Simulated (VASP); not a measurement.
**NiO2: single point with r2SCAN**

NiO2:

```
Ni O
1.0
     0.00000    3.91754    3.91754
     3.91754    0.00000    3.91754
     3.91754    3.91754    0.00000
Ni O
4 8
Direct
  0.62500 0.62500 0.62500
  0.62500 0.62500 0.12500
  0.62500 0.12500 0.62500
  0.12500 0.62500 0.62500
  0.41549 0.86150 0.86150
  0.86150 0.86150 0.86150
  0.83451 0.38850 0.38850
  0.38850 0.38850 0.83451
  0.38850 0.38850 0.38850
  0.38850 0.83451 0.38850
  0.86150 0.86150 0.41549
  0.86150 0.41549 0.86150
```

```json
{
 "Program": "VASP 6.6.1",
 "Task": "single point",
 "Functional": "r2SCAN",
 "Potentials or basis": "VASP PAW PBE potentials, release 64 (Ni_sv_GW, O)",
 "Cutoff": "660 eV",
 "k mesh": "6 × 6 × 6",
 "Occupations": "gaussian, width 0.05 eV",
 "Spin": "no spin polarisation"
}
```

```json
{
 "Pressure": "-0.2 GPa",
 "Largest force": "0.062 eV/Å",
 "Band gap on the k mesh": "1.61 eV (least direct gap 1.65 eV)"
}
```

Forces on the atoms (eV/Å):
```
Ni   0.000  0.000  0.000
Ni   0.000  0.000  0.000
Ni   0.000  0.000  0.000
Ni   0.000  0.000  0.000
O    0.036 -0.036 -0.036
O    0.036  0.036  0.036
O   -0.036  0.036  0.036
O    0.036  0.036 -0.036
O   -0.036 -0.036 -0.036
O    0.036 -0.036  0.036
O   -0.036 -0.036  0.036
O   -0.036  0.036 -0.036
```

Levels at points of the mesh, in eV from the valence-band top:
| k point | band 56 | band 57 | band 58 | band 59 | band 60 | band 61 | band 62 | band 63 | band 64 | band 65 |
| --- | --- | --- | --- | --- | --- | --- | --- | --- | --- | --- |
| (0.00, 0.00, 0.00) | -0.91 | -0.47 | -0.32 | -0.32 | -0.32 | 2.47 | 2.47 | 2.47 | 2.91 | 2.91 |
| (0.50, 0.00, 0.00) | -0.53 | -0.49 | -0.40 | -0.29 | -0.29 | 2.15 | 2.15 | 2.15 | 2.20 | 2.20 |
| (0.50, 0.50, 0.00) | -0.31 | -0.20 | -0.20 | -0.04 | -0.04 | 1.61 | 1.61 | 2.05 | 2.05 | 2.43 |

It took 21 min on 1 thread of Intel(R) Xeon(R) Platinum 8259CL CPU @ 2.50GHz (Skylake/Cascade Lake) (shared host), peak memory 0.45 GiB.

Caveat: the PAW data sets were made with another functional, which shifts forces and pressure a little; the run has no spin polarisation. Spin polarisation is off, so any magnetic state and its effect on volume and gap are missing.
